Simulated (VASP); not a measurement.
# CoSi2 (I4/mmm) in VASP: further runs

CoSi2 is run at these levels: PBE; tasks: single point.

Program: VASP 6.6.1. These are calculated values, not measurements. Logs are shortened: lines on timing, memory, paths and dates and some standing lists are left out, and cuts for length are marked.

### 1 The cell of the first run

Symmetry: I4/mmm, No. 139, tetragonal system. Conventional cell: a = 3.680 Å, b = 3.680 Å, c = 5.365 Å, α = 90.00°, β = 90.00°, γ = 90.00°. Co (site symmetry 4/mmm) has 8 Si at 2.28 Å within 3.0 Å. Si (site symmetry -4m2) has 4 Co at 2.28 Å and 6 Si at 2.60 to 2.68 Å within 3.0 Å.

### 2 Single point, PBE, collinear spin, ferromagnetic start (equal xx and yy strain of -3 %)

INCAR

```
SYSTEM = CoSi2
PREC = Accurate ; ENCUT = 520
EDIFF = 1E-7 ; ISMEAR = -1
SIGMA = 0.05 ; LREAL = .False.
LASPH = .True. ; NELM = 150
ALGO = Normal ; ISIF = 2
LWAVE = .False. ; LCHARG = .False.
ISPIN = 2 ; MAGMOM = 2 0 0
LORBIT = 11 ; LMAXMIX = 4
GGA = PE ; NBANDS = 20
```

KPOINTS

```
Automatic mesh
0
Gamma
  11 11 11
  0 0 0
```

POSCAR

```
CoSi2
1.0
    0.0000000000      2.6020250000      2.6825000000
    2.6020250000      0.0000000000      2.6825000000
    2.6020250000      2.6020250000      0.0000000000
Co Si
1 2
Direct
    0.0000000000      0.0000000000      0.0000000000
    0.2500000000      0.2500000000      0.2500000000
    0.7500000000      0.7500000000      0.7500000000
```

Potentials or basis: VASP PAW PBE potentials, release 64 (Co, Si).

Started as:

```
cat potpaw_PBE.64/Co/POTCAR potpaw_PBE.64/Si/POTCAR > POTCAR
mpirun -np 1 vasp_std > vasp.out
```

OUTCAR:

```text
SYSTEM = CoSi2
   PREC = Accurate
   ENCUT = 520
   EDIFF = 1E-7
   ISMEAR = -1
   LREAL = .False.
   LASPH = .True.
   NELM = 150
   ISIF = 2
   ISPIN = 2
   LORBIT = 11
   GGA = PE

 ion  position               nearest neighbor table
   1  0.000  0.000  0.000-   3 2.28   3 2.28   2 2.28   3 2.28   2 2.28   2 2.28   3 2.28   2 2.28

   2  0.250  0.250  0.250-   1 2.28   1 2.28   1 2.28   1 2.28   3 2.60   3 2.60   3 2.60   3 2.60
                             3 2.68   3 2.68
   3  0.750  0.750  0.750-   1 2.28   1 2.28   1 2.28   1 2.28   2 2.60   2 2.60   2 2.60   2 2.60
                             2 2.68   2 2.68

  LATTYP: Found a body centered tetragonal cell.
 ALAT       =     3.6798190446
 C/A-ratio  =     1.4579521262

  Lattice vectors:

 A1 = (  -2.6020250000,   0.0000000000,   2.6825000000)
 A2 = (   2.6020250000,   0.0000000000,   2.6825000000)
 A3 = (   0.0000000000,   2.6020250000,  -2.6825000000)

Analysis of symmetry for initial positions (statically):
=====================================================================
 Subroutine PRICEL returns:
 Original cell was already a primitive cell.

 Routine SETGRP: Setting up the symmetry group for a
 body centered tetragonal supercell.

 Subroutine GETGRP returns: Found 16 space group operations
 (whereof 16 operations were pure point group operations)
 out of a pool of 16 trial point group operations.

The static configuration has the point symmetry D_4h.

Analysis of symmetry for dynamics (positions and initial velocities):
=====================================================================
 Subroutine PRICEL returns:
 Original cell was already a primitive cell.

 Routine SETGRP: Setting up the symmetry group for a
 body centered tetragonal supercell.

 Subroutine GETGRP returns: Found 16 space group operations
 (whereof 16 operations were pure point group operations)
 out of a pool of 16 trial point group operations.

The dynamic configuration has the point symmetry D_4h.

Analysis of structural, dynamic, and magnetic symmetry:
=====================================================================
 Subroutine PRICEL returns:
 Original cell was already a primitive cell.

 Routine SETGRP: Setting up the symmetry group for a
 body centered tetragonal supercell.

 Subroutine GETGRP returns: Found 16 space group operations
 (whereof 16 operations were pure point group operations)
 out of a pool of 16 trial point group operations.

The overall configuration has the point symmetry D_4h.

 Subroutine INISYM returns: Found 16 space group operations
 (whereof 16 operations are pure point group operations),
 and found     1 'primitive' translations

----------------------------------------------------------------------------------------

                                     Primitive cell

  volume of cell :      36.3239

  direct lattice vectors                    reciprocal lattice vectors
     0.000000000  2.602025000  2.682500000    -0.192158031  0.192158031  0.186393290
     2.602025000  0.000000000  2.682500000     0.192158031 -0.192158031  0.186393290
     2.602025000  2.602025000  0.000000000     0.192158031  0.192158031 -0.186393290

  length of vectors
     3.737156720  3.737156720  3.679819045     0.329532815  0.329532815  0.329532815

  position of ions in fractional coordinates (direct lattice)
     0.000000000  0.000000000  0.000000000
     0.250000000  0.250000000  0.250000000
     0.750000000  0.750000000  0.750000000

  ion indices of the primitive-cell ions
   primitive index   ion index
                 1           1
                 2           2
                 3           3

----------------------------------------------------------------------------------------

 KPOINTS: Automatic mesh

Automatic generation of k-mesh.
 Grid dimensions read from file:
 generate k-points for:   11   11   11

 Generating k-lattice:

  Cartesian coordinates                     Fractional coordinates (reciprocal lattice)
    -0.017468912  0.017468912  0.016944845     0.090909091 -0.000000000  0.000000000
     0.017468912 -0.017468912  0.016944845    -0.000000000  0.090909091  0.000000000
     0.017468912  0.017468912 -0.016944845     0.000000000  0.000000000  0.090909091

  Length of vectors
     0.029957529  0.029957529  0.029957529

  Shift w.r.t. Gamma in fractional coordinates (k-lattice)
     0.000000000  0.000000000  0.000000000

 Subroutine IBZKPT returns following result:
 ===========================================

 Found    126 irreducible k-points:

 Following reciprocal coordinates:
            Coordinates               Weight
  0.000000  0.000000  0.000000      1.000000
  0.090909  0.000000  0.000000      8.000000
  0.181818  0.000000  0.000000      8.000000
  0.272727  0.000000  0.000000      8.000000
  0.363636 -0.000000  0.000000      8.000000
  0.454545  0.000000  0.000000      8.000000
[... 16 lines left out ...]
 -0.272727  0.181818  0.000000      8.000000
 -0.181818  0.181818  0.000000      4.000000
 [... further k-points ...]
   k-points           NKPTS =    126   k-points in BZ     NKDIM =    126   number of bands    NBANDS=     20
   number of dos      NEDOS =    301   number of ions     NIONS =      3
   total plane-waves  NPLWV =  21952
   dimension x,y,z NGX =    28 NGY =   28 NGZ =   28
   dimension x,y,z NGXF=    56 NGYF=   56 NGZF=   56
   ions per type =               1   2
   NGX,Y,Z   is equivalent  to a cutoff of  12.46, 12.46, 12.65 a.u.
   NGXF,Y,Z  is equivalent  to a cutoff of  24.91, 24.91, 25.30 a.u.
 SYSTEM =  CoSi2
   PREC   = accura    normal or accurate (medium, high low for compatibility)
   ISTART =      0    job   : 0-new  1-cont  2-samecut
   ICHARG =      2    charge: 1-file 2-atom 10-const
   ISPIN  =      2    spin polarized calculation?
   LNONCOLLINEAR =      F non collinear calculations
   LSORBIT =      F    spin-orbit coupling
   LASPH  =      T    aspherical Exc in radial PAW
   ENCUT  =  520.0 eV  38.22 Ry    6.18 a.u.   6.95  6.95  6.84*2*pi/ulx,y,z
   NELM   =    150;   NELMIN=  2; NELMDL= -5     # of ELM steps
   EDIFF  = 0.1E-06   stopping-criterion for ELM
   LREAL  =      F    real-space projection
   EDIFFG = 0.1E-05   stopping-criterion for IOM
   NSW    =      0    number of steps for IOM
   IBRION =     -1    ionic relax: 0-MD 1-quasi-New 2-CG
   NFREE  =      0    steps in history (QN), initial steepest desc. (CG)
   ISIF   =      2    stress and relaxation
   ISYM   =      2    0-nonsym 1-usesym 2-fastsym
   POTIM  = 0.5000    time-step for ionic-motion
   TEBEG  =    0.0;   TEEND  =   0.0 temperature during run
   PSTRESS=    0.0 pullay stress
   NELECT =      17.0000    total number of electrons
   NUPDOWN=      -1.0000    fix difference up-down
   EMIN   =  10.00;   EMAX   =-10.00  energy-range for DOS
   EFERMI =   0.00;   METHOD = LEGACY
   ISMEAR =    -1;   SIGMA  =   0.05  broadening in eV -4-tet -1-fermi 0-gaus
   EFERMI_NEDOS =   21; number of points for ismear=-14 and -15
   IALGO  =     38    algorithm
   IMIX   =      4    mixing-type and parameters
     AMIX     =   0.40;   BMIX     =  1.00
     AMIX_MAG =   1.60;   BMIX_MAG =  1.00
  volume/ion in A,a.u.               =      12.11        81.71
  Fermi-wavevector in a.u.,A,eV,Ry     =   1.271043  2.401923 21.980897  1.615550
  Thomas-Fermi vector in A             =   2.403998
   LORBIT       =     11    0 simple, 1 ext, 2 COOP (PROOUT), +10 PAW based schemes
   GGA     = PE    functional components
   LHFCALC =     F    Hartree Fock is set to
   AEXX    =    0.0000 exact exchange contribution
   IVDW    =     0    specifies the selected vdW correction
   LEPSILON=     F    determine dielectric tensor
   LRPA    =     F    only Hartree local field effects (RPA)
 spin polarized calculation
  energy-cutoff  :      520.00
  volume of cell :       36.32
 maximum number of plane-waves:       994
   NGX = 13   NGY = 13   NGZ = 13

 number of electron      17.0000005 magnetization      -0.0002793

 number of electron      17.0000005 magnetization       0.0000021

 Free energy of the ion-electron system (eV)
  ---------------------------------------------------
  ext. energy  EPLUGINS =         0.00000000
  ---------------------------------------------------
  free energy    TOTEN  =       -19.21906488 eV

  energy without entropy =      -19.21130073  energy(sigma->0) =      -19.21518281

 E-fermi :  10.8529     XC(G=0): -12.0060

 val. band max:       10.8439493057   @ k =  -0.0909   0.1818   0.0909
 cond. band min:      10.8529064903   @ k =   0.3636   0.2727   0.0909
 fundamental gap:      0.0089571845
 Fermi energy:        10.8528892039

 spin component 1

 k-point     1 :       0.0000    0.0000    0.0000
  band No.  band energies     occupation
      1      -2.7052      1.00000
      2       6.4839      1.00000
      3       6.4839      1.00000
      4       6.6311      1.00000
      5       8.6864      1.00000
      6       8.8434      1.00000
[... 12 lines left out ...]
     19      21.6551      0.00000
[... 513 lines left out ...]
      4       7.1656      1.00000
      5       8.2095      1.00000
      6       8.8785      1.00000
[... 12 lines left out ...]
     19      25.9041      0.00000
     20      27.6177      0.00000

 [... further k-points ...]

 spin component 2

 k-point     1 :       0.0000    0.0000    0.0000
  band No.  band energies     occupation
      1      -2.7052      1.00000
      2       6.4839      1.00000
      3       6.4839      1.00000
      4       6.6311      1.00000
      5       8.6864      1.00000
      6       8.8434      1.00000
[... 12 lines left out ...]
     19      21.6551      0.00000
[... 513 lines left out ...]
      4       7.1656      1.00000
      5       8.2095      1.00000
      6       8.8785      1.00000
[... 12 lines left out ...]
     19      25.9041      0.00000
     20      27.6177      0.00000

 [... further k-points ...]

------------------------ aborting loop because EDIFF is reached ----------------------------------------

  FORCE on cell =-STRESS in cart. coord.  units (eV):
  Direction    XX          YY          ZZ          XY          YZ          ZX
  --------------------------------------------------------------------------------------
  -------------------------------------------------------------------------------------
  Total        2.8958250      2.8958250      2.1640676      0.0000000      0.0000000     -0.0000000
  in kB      127.7292150    127.7292150     95.4528164      0.0000000      0.0000000     -0.0000000
  external PRESSURE =     116.9704155 kB  Pullay stress =       0.0000000 kB

 VOLUME and BASIS-vectors are now :
 -----------------------------------------------------------------------------
  energy-cutoff  :      520.00
  volume of cell :       36.32
      direct lattice vectors                 reciprocal lattice vectors
     0.000000000  2.602025000  2.682500000    -0.192158031  0.192158031  0.186393290
     2.602025000  0.000000000  2.682500000     0.192158031 -0.192158031  0.186393290
     2.602025000  2.602025000  0.000000000     0.192158031  0.192158031 -0.186393290

 POSITION                                       TOTAL-FORCE (eV/Angst)
 -----------------------------------------------------------------------------------
      0.00000      0.00000      0.00000        -0.000000      0.000000      0.000000
      1.30101      1.30101      1.34125        -0.000000     -0.000000      0.000000
      3.90304      3.90304      4.02375         0.000000      0.000000     -0.000000
 -----------------------------------------------------------------------------------
    total drift:                               -0.000000     -0.000000      0.000000

  FREE ENERGIE OF THE ION-ELECTRON SYSTEM (eV)
  ---------------------------------------------------
  free  energy   TOTEN  =       -19.2190648844 eV

  energy  without entropy=      -19.2113007299  energy(sigma->0) =      -19.21518281

 total charge

# of ion       s       p       d       tot
------------------------------------------
    1        0.570   0.788   7.655   9.013
    2        0.717   0.912   0.000   1.629
    3        0.717   0.912   0.000   1.629
--------------------------------------------------
tot          2.004   2.612   7.655  12.270

 magnetization (x)

# of ion       s       p       d       tot
------------------------------------------
    1       -0.000  -0.000  -0.000  -0.000
    2        0.000   0.000   0.000   0.000
    3        0.000   0.000   0.000   0.000
--------------------------------------------------
tot         -0.000  -0.000  -0.000  -0.000
```

It took 83 s on 1 thread of Intel Xeon 6975P-C (Granite Rapids), shared host; peak memory 0.27 GiB.

Results:

| Property | Result |
| --- | --- |
| Free energy | -19.2191 eV |
| Pressure | 11.7 GPa |
| Net moment | 0.00 μB per cell |
| Valence electrons inside the program's atomic spheres | Co 9.01; Si 1.63 |

Stress tensor (GPa, compression positive):
```
12.77  0.00  0.00
 0.00 12.77  0.00
 0.00  0.00  9.55
```

Levels at points of the mesh, in eV from the Fermi level:
Spin up:
| k point | band 5 | band 6 | band 7 | band 8 | band 9 | band 10 | band 11 | band 12 | band 13 | band 14 |
| --- | --- | --- | --- | --- | --- | --- | --- | --- | --- | --- |
| (0.00, 0.00, 0.00) | -2.17 | -2.01 | 1.34 | 3.24 | 3.51 | 3.51 | 3.58 | 3.58 | 3.93 | 5.20 |
Spin down:
```
           k point  band 6  band 7  band 8  band 9  band 10  band 11  band 12  band 13
(0.00, 0.00, 0.00)   -2.01    1.34    3.24    3.51     3.51     3.58     3.58     3.93
```

Caveat: the cell differs from its parent crystal (equal xx and yy strain of -3 %); the cell stands under pressure; the moments typed at the start vanished in this run.

(Part 1 of 2 ends here.)
